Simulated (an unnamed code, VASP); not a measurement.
# Two plane-wave programs on KF

```xyz
2
Lattice="3.1789 0.0000 0.0000 0.0000 3.1789 0.0000 0.0000 0.0000 3.1789" Properties=species:S:1:pos:R:3 pbc="T T T"
K     0.0000    0.0000    0.0000
F     1.5894    1.5894    1.5894
```

Alike in both runs: task single point; functional PBE; k mesh 6 × 6 × 6; no spin polarisation.

```csv
,VASP,unnamed code
version,VASP 6.6.1,unnamed code
potentials or method,"VASP PAW PBE potentials, release 64 (K_sv, F)","plane waves, PAW"
plane-wave cutoff (eV),600,420
occupations,"gaussian, width 0.01 eV",fixed
valence electrons in the cell,16,16
```

VASP gave:

```
gap on the k mesh at the Fermi level (eV) : 6.80
pressure (GPa)                            : 3.0
```

Estimate the unnamed code's values.

gap on the k mesh at the Fermi level (eV): 6.82; pressure (GPa): 2.9.

Time and hardware:

- unnamed code: 0.81 s of wall time on 4 threads (processor not recorded), started by `dft run input.yaml --threads 4 --pin off --max-ram 3686MiB --backend cpu --events-out ev --progress --plain --runs-dir out`.

Each time is that of a single run on a host shared with other jobs, which can slow it. A time includes anything else that the run computed. The unnamed code was a development build. These times show the scale of the cost.
